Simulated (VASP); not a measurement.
# Sn (I4_1/amd) in VASP: a series of runs

The runs below take Sn through relaxation of shape and atoms at fixed volume, with LDA.

Program: VASP 6.6.1. These are calculated values, not measurements. Logs are shortened: lines on timing, memory, paths and dates and some standing lists are left out, and cuts for length are marked.

### 1 The cell of the first run

Symmetry: I4_1/amd, No. 141, tetragonal system. Conventional cell: a = 5.609 Å, b = 5.609 Å, c = 3.026 Å, α = 90.00°, β = 90.00°, γ = 90.00°. Sn (site symmetry -4m2) has 10 Sn at 2.90 to 3.61 Å within 3.8 Å.

### 2 Relaxation of shape and atoms at fixed volume, LDA (23.81 Å³/atom)

The input, INCAR:

```
ALGO     = Fast           # electronic algorithm
EDIFF    = 1E-6           # SCF threshold, eV
EDIFFG   = -0.01          # ionic threshold
ENCUT    = 600            # plane-wave cutoff, eV
GGA      = CA             # functional
IBRION   = 2              # ionic algorithm
ISIF     = 4              # what is computed and relaxed
ISMEAR   = 0              # smearing method
LASPH    = T              # aspherical terms in the spheres
LCHARG   = F              # write CHGCAR
LREAL    = F              # projectors in reciprocal space
LWAVE    = F              # write WAVECAR
NELM     = 100            # most SCF steps
NSW      = 50             # ionic steps
PREC     = Accurate       # precision mode
SIGMA    = 0.1            # smearing width, eV
```

The input, KPOINTS:

```
k-points
0
Gamma
  16 16 16
```

The input, POSCAR:

```
Sn
1.0
   -2.8047438731      2.8047438731      1.5131609496
    2.8047438731     -2.8047438731      1.5131609496
    2.8047438731      2.8047438731     -1.5131609496
Sn
2
Direct
    0.0000000000      0.0000000000      0.0000000000
    0.7500000000      0.2500000000      0.5000000000
```

Potentials or basis: VASP PAW LDA potentials, release 64 (Sn_d).

Command:

```
> cat potpaw_LDA.64/Sn_d/POTCAR > POTCAR
> mpirun -np 1 vasp_std > vasp.out
```

OUTCAR:

```text
EDIFF = 1E-6
   EDIFFG = -0.01
   ENCUT = 600
   GGA = CA
   IBRION = 2
   ISIF = 4
   ISMEAR = 0
   LASPH = T
   LREAL = F
   NELM = 100
   NSW = 50
   PREC = Accurate

 ion  position               nearest neighbor table
   1  0.000  0.000  0.000-   2 2.90   2 2.90   2 2.90   2 2.90   2 3.61   2 3.61   2 3.61   2 3.61

   2  0.750  0.250  0.500-   1 2.90   1 2.90   1 2.90   1 2.90   1 3.61   1 3.61   1 3.61   1 3.61

  LATTYP: Found a body centered tetragonal cell.
 ALAT       =     5.6094877462
 C/A-ratio  =     0.5395005812

  Lattice vectors:

 A1 = (  -2.8047438731,   2.8047438731,   1.5131609496)
 A2 = (   2.8047438731,  -2.8047438731,   1.5131609496)
 A3 = (   2.8047438731,   2.8047438731,  -1.5131609496)

Analysis of symmetry for initial positions (statically):
=====================================================================
 Subroutine PRICEL returns:
 Original cell was already a primitive cell.

 Routine SETGRP: Setting up the symmetry group for a
 body centered tetragonal supercell.

 Subroutine GETGRP returns: Found 16 space group operations
 (whereof  8 operations were pure point group operations)
 out of a pool of 16 trial point group operations.

The static configuration has the point symmetry D_2d.
 The point group associated with its full space group is D_4h.

Analysis of symmetry for dynamics (positions and initial velocities):
=====================================================================
 Subroutine PRICEL returns:
 Original cell was already a primitive cell.

 Routine SETGRP: Setting up the symmetry group for a
 body centered tetragonal supercell.

 Subroutine GETGRP returns: Found 16 space group operations
 (whereof  8 operations were pure point group operations)
 out of a pool of 16 trial point group operations.

The dynamic configuration has the point symmetry D_2d.
 The point group associated with its full space group is D_4h.

 Subroutine INISYM returns: Found 16 space group operations
 (whereof  8 operations are pure point group operations),
 and found     1 'primitive' translations

----------------------------------------------------------------------------------------

                                     Primitive cell

  volume of cell :      47.6137

  direct lattice vectors                    reciprocal lattice vectors
    -2.804743873  2.804743873  1.513160950     0.000000000  0.178269397  0.330434116
     2.804743873 -2.804743873  1.513160950     0.178269397  0.000000000  0.330434116
     2.804743873  2.804743873 -1.513160950     0.178269397  0.178269397  0.000000000

  length of vectors
     4.245330664  4.245330664  4.245330664     0.375455301  0.375455301  0.252110999

  position of ions in fractional coordinates (direct lattice)
     0.000000000  0.000000000  0.000000000
     0.750000000  0.250000000  0.500000000

  ion indices of the primitive-cell ions
   primitive index   ion index
                 1           1
                 2           2

----------------------------------------------------------------------------------------

 KPOINTS: k-points

Automatic generation of k-mesh.
 Grid dimensions read from file:
 generate k-points for:   16   16   16

 Generating k-lattice:

  Cartesian coordinates                     Fractional coordinates (reciprocal lattice)
     0.000000000  0.011141837  0.020652132     0.062500000  0.000000000  0.000000000
     0.011141837  0.000000000  0.020652132     0.000000000  0.062500000  0.000000000
     0.011141837  0.011141837  0.000000000     0.000000000  0.000000000  0.062500000

  Length of vectors
     0.023465956  0.023465956  0.015756937

  Shift w.r.t. Gamma in fractional coordinates (k-lattice)
     0.000000000  0.000000000  0.000000000

 Subroutine IBZKPT returns following result:
 ===========================================

 Found    349 irreducible k-points:

 Following reciprocal coordinates:
            Coordinates               Weight
  0.000000  0.000000  0.000000      1.000000
  0.062500 -0.000000  0.000000      8.000000
  0.125000 -0.000000  0.000000      8.000000
  0.187500 -0.000000  0.000000      8.000000
  0.250000 -0.000000  0.000000      8.000000
  0.312500 -0.000000  0.000000      8.000000
[... 16 lines left out ...]
 -0.125000  0.062500 -0.000000     16.000000
 -0.062500  0.062500  0.000000      4.000000
 [... further k-points ...]
   k-points           NKPTS =    349   k-points in BZ     NKDIM =    349   number of bands    NBANDS=     18
   number of dos      NEDOS =    301   number of ions     NIONS =      2
   total plane-waves  NPLWV =  46656
   dimension x,y,z NGX =    36 NGY =   36 NGZ =   36
   dimension x,y,z NGXF=    72 NGYF=   72 NGZF=   72
   ions per type =               2
   NGX,Y,Z   is equivalent  to a cutoff of  14.10, 14.10, 14.10 a.u.
   NGXF,Y,Z  is equivalent  to a cutoff of  28.19, 28.19, 28.19 a.u.
 SYSTEM =  unknown system
   PREC   = accura    normal or accurate (medium, high low for compatibility)
   ISTART =      0    job   : 0-new  1-cont  2-samecut
   ICHARG =      2    charge: 1-file 2-atom 10-const
   ISPIN  =      1    spin polarized calculation?
   LNONCOLLINEAR =      F non collinear calculations
   LSORBIT =      F    spin-orbit coupling
   LASPH  =      T    aspherical Exc in radial PAW
   ENCUT  =  600.0 eV  44.10 Ry    6.64 a.u.   8.48  8.48  8.48*2*pi/ulx,y,z
   NELM   =    100;   NELMIN=  2; NELMDL= -5     # of ELM steps
   EDIFF  = 0.1E-05   stopping-criterion for ELM
   LREAL  =      F    real-space projection
   EDIFFG = -.1E-01   stopping-criterion for IOM
   NSW    =     50    number of steps for IOM
   IBRION =      2    ionic relax: 0-MD 1-quasi-New 2-CG
   NFREE  =      1    steps in history (QN), initial steepest desc. (CG)
   ISIF   =      4    stress and relaxation
   ISYM   =      2    0-nonsym 1-usesym 2-fastsym
   POTIM  = 0.5000    time-step for ionic-motion
   TEBEG  =    0.0;   TEEND  =   0.0 temperature during run
   PSTRESS=    0.0 pullay stress
   NELECT =      28.0000    total number of electrons
   NUPDOWN=      -1.0000    fix difference up-down
   EMIN   =  10.00;   EMAX   =-10.00  energy-range for DOS
   EFERMI =   0.00;   METHOD = LEGACY
   ISMEAR =     0;   SIGMA  =   0.10  broadening in eV -4-tet -1-fermi 0-gaus
   EFERMI_NEDOS =   21; number of points for ismear=-14 and -15
   IALGO  =     68    algorithm
   IMIX   =      4    mixing-type and parameters
     AMIX     =   0.40;   BMIX     =  1.00
     AMIX_MAG =   1.60;   BMIX_MAG =  1.00
  volume/ion in A,a.u.               =      23.81       160.66
  Fermi-wavevector in a.u.,A,eV,Ry     =   1.371567  2.591886 25.595222  1.881196
  Thomas-Fermi vector in A             =   2.497252
   LORBIT       =      0    0 simple, 1 ext, 2 COOP (PROOUT), +10 PAW based schemes
   GGA     = CA    functional components
   LHFCALC =     F    Hartree Fock is set to
   AEXX    =    0.0000 exact exchange contribution
   IVDW    =     0    specifies the selected vdW correction
   LEPSILON=     F    determine dielectric tensor
   LRPA    =     F    only Hartree local field effects (RPA)
 conjugate gradient relaxation of ions
 non-spin polarized calculation
 RMM-DIIS sequential band-by-band and
 Gauss-broadening in eV      SIGMA  =   0.10
  energy-cutoff  :      600.00
  volume of cell :       47.61
 maximum number of plane-waves:      1614
 NGX is ok and might be reduce to    36

--------------------------------------- Ionic step        1  -------------------------------------------

 number of electron      27.9999993 magnetization

 Free energy of the ion-electron system (eV)
  ---------------------------------------------------
  ext. energy  EPLUGINS =         0.00000000
  ---------------------------------------------------
  free energy    TOTEN  =        -8.88584645 eV

  energy without entropy =       -8.88206712  energy(sigma->0) =       -8.88395678

------------------------ aborting loop because EDIFF is reached ----------------------------------------

  FORCE on cell =-STRESS in cart. coord.  units (eV):
  Direction    XX          YY          ZZ          XY          YZ          ZX
  --------------------------------------------------------------------------------------
  -------------------------------------------------------------------------------------
  Total        2.1925658      2.1925658      2.1383949      0.0000000      0.0000000      0.0000000
  in kB       73.7788181     73.7788181     71.9559913      0.0000000      0.0000000      0.0000000
  external PRESSURE =      73.1712092 kB  Pullay stress =       0.0000000 kB

 VOLUME and BASIS-vectors are now :
 -----------------------------------------------------------------------------
  energy-cutoff  :      600.00
  volume of cell :       47.61
      direct lattice vectors                 reciprocal lattice vectors
    -2.804743873  2.804743873  1.513160950     0.000000000  0.178269397  0.330434116
     2.804743873 -2.804743873  1.513160950     0.178269397  0.000000000  0.330434116
     2.804743873  2.804743873 -1.513160950     0.178269397  0.178269397  0.000000000

 POSITION                                       TOTAL-FORCE (eV/Angst)
 -----------------------------------------------------------------------------------
      0.00000      0.00000      0.00000        -0.000000      0.000000      0.000000
     -0.00000      2.80474      0.75658         0.000000     -0.000000     -0.000000
 -----------------------------------------------------------------------------------
    total drift:                               -0.000000      0.000000     -0.000000

  FREE ENERGIE OF THE ION-ELECTRON SYSTEM (eV)
  ---------------------------------------------------
  free  energy   TOTEN  =        -8.8858464477 eV

  energy  without entropy=       -8.8820671156  energy(sigma->0) =       -8.88395678

--------------------------------------- Ionic step        2  -------------------------------------------

 number of electron      27.9999993 magnetization

 Free energy of the ion-electron system (eV)
  ---------------------------------------------------
  ext. energy  EPLUGINS =         0.00000000
  ---------------------------------------------------
  free energy    TOTEN  =        -8.88586429 eV

  energy without entropy =       -8.88204342  energy(sigma->0) =       -8.88395385

 E-fermi :   9.4483     XC(G=0): -11.1778

 val. band max:        9.4361060658   @ k =   0.4375   0.3750   0.0000
 cond. band min:       9.4515017254   @ k =   0.5000   0.1250   0.0625
 fundamental gap:      0.0153956596
 Fermi energy:         9.4483373889

 k-point     1 :       0.0000    0.0000    0.0000
  band No.  band energies     occupation
      1     -12.3603      2.00000
      2     -12.2462      2.00000
      3     -12.1889      2.00000
      4     -12.1764      2.00000
      5     -11.9255      2.00000
      6     -11.9255      2.00000
[... 10 lines left out ...]
     17      16.1607      0.00000
     18      17.4206      0.00000

 k-point     2 :       0.0625   -0.0000    0.0000
  band No.  band energies     occupation
      1     -12.3568      2.00000
      2     -12.2337      2.00000
      3     -12.1843      2.00000
      4     -12.1611      2.00000
      5     -11.9365      2.00000
      6     -11.9356      2.00000
[... 10 lines left out ...]
     17      16.2121      0.00000
     18      16.5765      0.00000

 k-point     3 :       0.1250   -0.0000    0.0000
  band No.  band energies     occupation
      1     -12.3458      2.00000
      2     -12.1990      2.00000
      3     -12.1713      2.00000
      4     -12.1202      2.00000
      5     -11.9606      2.00000
      6     -11.9524      2.00000
[... 412 lines left out ...]
 k-point    23 :      -0.1250    0.0625   -0.0000
  band No.  band energies     occupation
      1     -12.3476      2.00000
      2     -12.2354      2.00000
      3     -12.1762      2.00000
      4     -12.1666      2.00000
      5     -11.9381      2.00000
      6     -11.9306      2.00000
[... 10 lines left out ...]
     17      15.9233      0.00000
     18      16.3666      0.00000

 k-point    24 :      -0.0625    0.0625    0.0000
  band No.  band energies     occupation
      1     -12.3556      2.00000
      2     -12.2470      2.00000
      3     -12.1847      2.00000
      4     -12.1790      2.00000
      5     -11.9278      2.00000
      6     -11.9232      2.00000
[... 10 lines left out ...]
     17      15.9228      0.00000
     18      17.3498      0.00000

 [... further k-points ...]
[... 5 lines left out ...]
  --------------------------------------------------------------------------------------
  -------------------------------------------------------------------------------------
  Total        2.1469153      2.1469153      2.1556920      0.0000000     -0.0000000      0.0000000
  in kB       72.2426997     72.2426997     72.5380299      0.0000000     -0.0000000      0.0000000
  external PRESSURE =      72.3411431 kB  Pullay stress =       0.0000000 kB

 VOLUME and BASIS-vectors are now :
 -----------------------------------------------------------------------------
  energy-cutoff  :      600.00
  volume of cell :       47.61
      direct lattice vectors                 reciprocal lattice vectors
    -2.805966035  2.805966035  1.511843097     0.000000000  0.178191751  0.330722150
     2.805966035 -2.805966035  1.511843097     0.178191751  0.000000000  0.330722150
     2.805966035  2.805966035 -1.511843097     0.178191751  0.178191751  0.000000000

 POSITION                                       TOTAL-FORCE (eV/Angst)
 -----------------------------------------------------------------------------------
      2.80597     -2.80597      1.51184        -0.000000     -0.000000      0.000000
     -0.00000      2.80597      0.75592         0.000000      0.000000     -0.000000
 -----------------------------------------------------------------------------------
    total drift:                               -0.000000      0.000000     -0.000000

  FREE ENERGIE OF THE ION-ELECTRON SYSTEM (eV)
  ---------------------------------------------------
  free  energy   TOTEN  =        -8.8858642904 eV

  energy  without entropy=       -8.8820434153  energy(sigma->0) =       -8.88395385

 reached required accuracy - stopping structural energy minimisation
```

Run time: 8 min. Hardware: 1 thread of Intel Xeon Platinum 8275CL at 3.00GHz (Skylake/Cascade Lake), shared host; peak memory 0.42 GiB.

Results:

```
Free energy               : -8.8859 eV
Energy gained by relaxing : 0.0 meV/atom
Ionic steps               : 2
Pressure after relaxing   : 7.2 GPa
Band gap on the k mesh    : zero (bands 14 and 15 overlap by 4.97 eV)
```

Final structure:
```
CELL_PARAMETERS angstrom
-2.80597 2.80597 1.51184
2.80597 -2.80597 1.51184
2.80597 2.80597 -1.51184
ATOMIC_POSITIONS crystal
Sn 0.00000 0.00000 0.00000
Sn 0.75000 0.25000 0.50000
```

Caveat: spin-orbit coupling is left out, which moves the levels of the heavy elements.

[end of part 1 of 3]

The gap in the log of VASP goes by the Fermi energy; the results here count the filled bands.